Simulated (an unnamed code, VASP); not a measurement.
## One calculation of CuO, two programs

```
CELL_PARAMETERS angstrom
2.31020 -1.68817 0.00000
2.31020 1.68817 0.00000
-0.83854 0.00000 4.98951
ATOMIC_POSITIONS crystal
Cu 0.50000 0.00000 0.50000
Cu 0.00000 0.50000 0.00000
O 0.41840 0.58160 0.75000
O 0.58160 0.41840 0.25000
```

Alike in both runs: task single point; functional SVWN5; k mesh 10 × 10 × 5; occupations fermi-dirac, width 0.05 eV; no spin polarisation.

|  | VASP | unnamed code |
| --- | --- | --- |
| version | VASP 6.6.1 | unnamed code |
| potentials or method | VASP PAW PBE potentials, release 64 (Cu_sv_GW, O) | unnamed-code PAW |
| plane-wave cutoff (eV) | 820 | 420 |
| valence electrons in the cell | 50 | 50 |

|  | VASP | unnamed code | unnamed code less VASP |
| --- | --- | --- | --- |
| gap on the k mesh at the Fermi level (eV) | none | none | - |
| pressure (GPa) | -2.9 | -2.4 | +0.52 |
| traceless stress, the component that is largest in VASP (GPa) | 2.23 | 2.37 | +0.139 |
| rms of the force components (eV/Å) | 0.135 | 0.142 | +0.0070 |

VASP's potentials were made for PBE, not for SVWN5. Atom by atom the forces differ by 0.007 eV/Å (rms over components). A gap of «none» marks a metal or a gap that the smearing closes. The functional is the same, so the differences come from potentials, cutoffs and numerics.

Cost of the runs:

|  | VASP | unnamed code |
| --- | --- | --- |
| wall time | not given | 6.3 s |
| run on | 1 core | 2 threads |
| processor | AMD EPYC 7R43 (Zen 3) | Arm Neoverse V1 |
| launch command | `mpirun -np 1 vasp_std > vasp.out` | `dft run input.yaml --threads 2 --pin off --max-ram 5120MiB --backend cpu --events-out ev --progress --plain --runs-dir out` |

Each run was timed once on a host shared with other jobs, which can slow it. A run may also have computed things that aren't shown. The unnamed code was a development build. These times show the scale of the cost.
